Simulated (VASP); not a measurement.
# C4O4SiH12 in VASP: single point with PBE

Aim: the single point of C4O4SiH12 with PBE.

Program: VASP 6.6.1. These are calculated values, not measurements. Logs are shortened: lines on timing, memory, paths and dates and some standing lists are left out, and cuts for length are marked.

### Step 1. The cell of the first run

The cell holds a molecule in a box, 21 atoms: a = 16.974 Å, b = 16.496 Å, c = 16.566 Å, α = 90.00°, β = 90.00°, γ = 90.00°.

### Step 2. Single point, PBE

INCAR

```
SYSTEM = SiH12C4O4
ALGO = Normal
EDIFF = 1E-6
ENCUT = 520
GGA = PE
GGA_COMPAT = .FALSE.
ISIF = 2
ISMEAR = 0
ISYM = 0
LASPH = .TRUE.
LCHARG = .TRUE.
LELF = .TRUE.
LREAL = .FALSE.
LVHAR = .TRUE.
LWAVE = .FALSE.
NBANDS = 44
NELM = 120
NELMDL = -8
PREC = Accurate
SIGMA = 0.005
```

KPOINTS

```
k-points
0
G
  1 1 1
  0 0 0
```

POSCAR

```
SiH12C4O4
1.0
   16.9735417901      0.0000000000      0.0000000000
    0.0000000000     16.4956049054      0.0000000000
    0.0000000000      0.0000000000     16.5659949654
C O Si H
4 4 1 12
Direct
    0.4635257275      0.3563293652      0.3923041290
    0.3702454430      0.6074186699      0.4336924342
    0.4195914642      0.4568001477      0.6398981410
    0.6210853340      0.5386287519      0.4847123470
    0.4566396053      0.4420253546      0.4017139275
    0.4416967820      0.5840795534      0.4726768951
    0.4164947279      0.4409101101      0.5552843649
    0.5595581256      0.4921923222      0.5208696764
    0.4685974923      0.4898020776      0.4876384992
    0.4226459143      0.3240766214      0.4325977124
    0.5239664792      0.3356333086      0.4049375007
    0.4490166957      0.3414870751      0.3294536118
    0.3698742058      0.6737855189      0.4289736278
    0.3183994686      0.5882010288      0.4687823476
    0.3662853490      0.5812170474      0.3727644942
    0.4799867003      0.4505357389      0.6631597927
    0.3980489452      0.5181993003      0.6538341124
    0.3814817835      0.4125309905      0.6702590221
    0.6340698308      0.5171861460      0.4231781055
    0.6054763390      0.6032962444      0.4820395378
    0.6741381659      0.5313552080      0.5218927548
```

Potentials or basis: VASP PAW PBE potentials, release 64 (C, O, Si, H).

Launch:

```bash
> cat potpaw_PBE.64/C/POTCAR potpaw_PBE.64/O/POTCAR potpaw_PBE.64/Si/POTCAR potpaw_PBE.64/H/POTCAR > POTCAR
> mpirun -np 1 vasp_gam > vasp.out
```

OUTCAR:

```text
SYSTEM = SiH12C4O4
   EDIFF = 1E-6
   ENCUT = 520
   GGA = PE
   ISIF = 2
   ISMEAR = 0
   ISYM = 0
   LASPH = .TRUE.
   LREAL = .FALSE.
   NELM = 120
   NELMDL = -8
   PREC = Accurate

 ion  position               nearest neighbor table
   1  0.464  0.356  0.392-  12 1.10  10 1.10  11 1.10   5 1.43
   2  0.370  0.607  0.434-  13 1.10  15 1.10  14 1.10   6 1.43
   3  0.420  0.457  0.640-  18 1.10  16 1.10  17 1.10   7 1.43
   4  0.621  0.539  0.485-  21 1.10  20 1.10  19 1.10   8 1.43
   5  0.457  0.442  0.402-   1 1.43   9 1.64
   6  0.442  0.584  0.473-   2 1.43   9 1.64
   7  0.416  0.441  0.555-   3 1.43   9 1.64
   8  0.560  0.492  0.521-   4 1.43   9 1.64
   9  0.469  0.490  0.488-   8 1.64   7 1.64   5 1.64   6 1.64
  10  0.423  0.324  0.433-   1 1.10
  11  0.524  0.336  0.405-   1 1.10
  12  0.449  0.341  0.329-   1 1.10
  13  0.370  0.674  0.429-   2 1.10
  14  0.318  0.588  0.469-   2 1.10
  15  0.366  0.581  0.373-   2 1.10
  16  0.480  0.451  0.663-   3 1.10
  17  0.398  0.518  0.654-   3 1.10
  18  0.381  0.413  0.670-   3 1.10
  19  0.634  0.517  0.423-   4 1.10
  20  0.605  0.603  0.482-   4 1.10
  21  0.674  0.531  0.522-   4 1.10

IMPORTANT INFORMATION: All symmetrisations will be switched off!
NOSYMM: (Re-)initialisation of all symmetry stuff for point group C_1.

----------------------------------------------------------------------------------------

                                     Primitive cell

  volume of cell :    4638.2937

  direct lattice vectors                    reciprocal lattice vectors
    16.973541790  0.000000000  0.000000000     0.058915223  0.000000000  0.000000000
     0.000000000 16.495604905  0.000000000     0.000000000  0.060622209  0.000000000
     0.000000000  0.000000000 16.565994965     0.000000000  0.000000000  0.060364621

  length of vectors
    16.973541790 16.495604905 16.565994965     0.058915223  0.060622209  0.060364621

  position of ions in fractional coordinates (direct lattice)
     0.463525727  0.356329365  0.392304129
     0.370245443  0.607418670  0.433692434
     0.419591464  0.456800148  0.639898141
     0.621085334  0.538628752  0.484712347
     0.456639605  0.442025355  0.401713927
     0.441696782  0.584079553  0.472676895
[... 13 lines left out ...]
     0.605476339  0.603296244  0.482039538
     0.674138166  0.531355208  0.521892755

  ion indices of the primitive-cell ions
   primitive index   ion index
                 1           1
                 2           2
                 3           3
                 4           4
                 5           5
                 6           6
[... 13 lines left out ...]
                20          20
                21          21

----------------------------------------------------------------------------------------

 KPOINTS: k-points

Automatic generation of k-mesh.
 Grid dimensions read from file:
 generate k-points for:    1    1    1

 Generating k-lattice:

  Cartesian coordinates                     Fractional coordinates (reciprocal lattice)
     0.058915223  0.000000000  0.000000000     1.000000000  0.000000000  0.000000000
     0.000000000  0.060622209  0.000000000     0.000000000  1.000000000  0.000000000
     0.000000000  0.000000000  0.060364621     0.000000000  0.000000000  1.000000000

  Length of vectors
     0.058915223  0.060622209  0.060364621

  Shift w.r.t. Gamma in fractional coordinates (k-lattice)
     0.000000000  0.000000000  0.000000000

 Subroutine IBZKPT returns following result:
 ===========================================

 Found      1 irreducible k-points:

 Following reciprocal coordinates:
            Coordinates               Weight
  0.000000  0.000000  0.000000      1.000000
   k-points           NKPTS =      1   k-points in BZ     NKDIM =      1   number of bands    NBANDS=     44
   number of dos      NEDOS =    301   number of ions     NIONS =     21
   total plane-waves  NPLWV = ******
   dimension x,y,z NGX =   126 NGY =  126 NGZ =  126
   dimension x,y,z NGXF=   252 NGYF=  252 NGZF=  252
   ions per type =               4   4   1  12
   NGX,Y,Z   is equivalent  to a cutoff of  12.34, 12.70, 12.64 a.u.
   NGXF,Y,Z  is equivalent  to a cutoff of  24.68, 25.40, 25.29 a.u.
 SYSTEM =  SiH12C4O4
   PREC   = accura    normal or accurate (medium, high low for compatibility)
   ISTART =      0    job   : 0-new  1-cont  2-samecut
   ICHARG =      2    charge: 1-file 2-atom 10-const
   ISPIN  =      1    spin polarized calculation?
   LNONCOLLINEAR =      F non collinear calculations
   LSORBIT =      F    spin-orbit coupling
   LASPH  =      T    aspherical Exc in radial PAW
   ENCUT  =  520.0 eV  38.22 Ry    6.18 a.u.  31.56 30.67 30.80*2*pi/ulx,y,z
   NELM   =    120;   NELMIN=  2; NELMDL= -8     # of ELM steps
   EDIFF  = 0.1E-05   stopping-criterion for ELM
   LREAL  =      F    real-space projection
   EDIFFG = 0.1E-04   stopping-criterion for IOM
   NSW    =      0    number of steps for IOM
   IBRION =     -1    ionic relax: 0-MD 1-quasi-New 2-CG
   NFREE  =      0    steps in history (QN), initial steepest desc. (CG)
   ISIF   =      2    stress and relaxation
   ISYM   =      0    0-nonsym 1-usesym 2-fastsym
   POTIM  = 0.5000    time-step for ionic-motion
   TEBEG  =    0.0;   TEEND  =   0.0 temperature during run
   PSTRESS=    0.0 pullay stress
   NELECT =      56.0000    total number of electrons
   NUPDOWN=      -1.0000    fix difference up-down
   EMIN   =  10.00;   EMAX   =-10.00  energy-range for DOS
   EFERMI =   0.00;   METHOD = LEGACY
   ISMEAR =     0;   SIGMA  =   0.01  broadening in eV -4-tet -1-fermi 0-gaus
   EFERMI_NEDOS =   21; number of points for ismear=-14 and -15
   IALGO  =     38    algorithm
   IMIX   =      4    mixing-type and parameters
     AMIX     =   0.40;   BMIX     =  1.00
     AMIX_MAG =   1.60;   BMIX_MAG =  1.00
  volume/ion in A,a.u.               =     220.87      1490.51
  Fermi-wavevector in a.u.,A,eV,Ry     =   0.375565  0.709714  1.919086  0.141049
  Thomas-Fermi vector in A             =   1.306761
   LORBIT       =      0    0 simple, 1 ext, 2 COOP (PROOUT), +10 PAW based schemes
   GGA     = PE    functional components
   LHFCALC =     F    Hartree Fock is set to
   AEXX    =    0.0000 exact exchange contribution
   IVDW    =     0    specifies the selected vdW correction
   LEPSILON=     F    determine dielectric tensor
   LRPA    =     F    only Hartree local field effects (RPA)
 non-spin polarized calculation
 Gauss-broadening in eV      SIGMA  =   0.01
  energy-cutoff  :      520.00
  volume of cell :     4638.29
 maximum number of plane-waves:     62424
 NGX is ok and might be reduce to   126
   NGX = 63   NGY = 61   NGZ = 61

 number of electron      55.9999987 magnetization

 Free energy of the ion-electron system (eV)
  ---------------------------------------------------
  ext. energy  EPLUGINS =         0.00000000
  ---------------------------------------------------
  free energy    TOTEN  =      -115.88082133 eV

  energy without entropy =     -115.88082133  energy(sigma->0) =     -115.88082133

 E-fermi :  -6.3037     XC(G=0):  -0.5704

 val. band max:       -6.3451501825   @ k =   0.0000   0.0000   0.0000
 cond. band min:      -0.4377975268   @ k =   0.0000   0.0000   0.0000
 fundamental gap:      5.9073526557
 Fermi energy:        -6.3036911771

 k-point     1 :       0.0000    0.0000    0.0000
  band No.  band energies     occupation
      1     -25.6320      2.00000
      2     -24.7526      2.00000
      3     -24.7524      2.00000
      4     -24.6823      2.00000
      5     -17.0907      2.00000
      6     -16.5221      2.00000
[... 32 lines left out ...]
     39       0.7830      0.00000
     40       0.8598      0.00000
 [bands above 40 left out]

------------------------ aborting loop because EDIFF is reached ----------------------------------------

  FORCE on cell =-STRESS in cart. coord.  units (eV):
  Direction    XX          YY          ZZ          XY          YZ          ZX
  --------------------------------------------------------------------------------------
  -------------------------------------------------------------------------------------
  Total        0.1332199      0.1327534      0.1316990     -0.0005954      0.0000829      0.0000072
  in kB        0.0460173      0.0458562      0.0454920     -0.0002057      0.0000286      0.0000025
  external PRESSURE =       0.0457885 kB  Pullay stress =       0.0000000 kB

 VOLUME and BASIS-vectors are now :
 -----------------------------------------------------------------------------
  energy-cutoff  :      520.00
  volume of cell :     4638.29
      direct lattice vectors                 reciprocal lattice vectors
    16.973541790  0.000000000  0.000000000     0.058915223  0.000000000  0.000000000
     0.000000000 16.495604905  0.000000000     0.000000000  0.060622209  0.000000000
     0.000000000  0.000000000 16.565994965     0.000000000  0.000000000  0.060364621

 POSITION                                       TOTAL-FORCE (eV/Angst)
 -----------------------------------------------------------------------------------
      7.86767      5.87787      6.49891         0.003703     -0.111030     -0.035410
      6.28438     10.01974      7.18455        -0.090746      0.053763     -0.048921
      7.12195      7.53519     10.60055        -0.011206      0.003253      0.116030
     10.54202      8.88501      8.02974         0.098605      0.053688     -0.030891
      7.75079      7.29148      6.65479        -0.006377      0.093275      0.002595
      7.49716      9.63475      7.83036         0.079674     -0.018689      0.045045
[... 13 lines left out ...]
     10.27708      9.95174      7.98546        -0.005303      0.019021     -0.000933
     11.44251      8.76503      8.64567         0.014999     -0.001016      0.008802
 -----------------------------------------------------------------------------------
    total drift:                                0.001120      0.000056      0.000208

  FREE ENERGIE OF THE ION-ELECTRON SYSTEM (eV)
  ---------------------------------------------------
  free  energy   TOTEN  =      -115.8808213321 eV

  energy  without entropy=     -115.8808213321  energy(sigma->0) =     -115.88082133
```

It took 16 min on 1 thread of Intel Xeon 8481C, shared host; peak memory 3 GiB.

Results:

```yaml
Free_energy: -115.8808 eV
Largest_force: 0.117 eV/Å
Gap_between_the_frontier_levels: 5.91 eV
```

Forces on the atoms (eV/Å):
```
C    0.004 -0.111 -0.035
C   -0.091  0.054 -0.049
C   -0.011  0.003  0.116
C    0.099  0.054 -0.031
O   -0.006  0.093  0.003
O    0.080 -0.019  0.045
O   -0.010 -0.020 -0.091
O   -0.063 -0.054  0.043
Si   0.000  0.000  0.001
H   -0.012 -0.009  0.012
H    0.018 -0.007  0.004
H   -0.004 -0.005 -0.016
H   -0.001  0.017 -0.002
H   -0.016 -0.005  0.010
H   -0.001 -0.008 -0.018
H    0.018 -0.002  0.007
H   -0.006  0.018  0.005
H   -0.010 -0.011  0.009
H    0.004 -0.006 -0.018
H   -0.005  0.019 -0.001
H    0.015 -0.001  0.009
```

Levels at points of the mesh, in eV from the valence-band top:
| k point | band 25 | band 26 | band 27 | band 28 | band 29 | band 30 | band 31 | band 32 |
| --- | --- | --- | --- | --- | --- | --- | --- | --- |
| (0.00, 0.00, 0.00) | -0.50 | -0.25 | 0.00 | 0.00 | 5.91 | 6.34 | 6.38 | 6.39 |
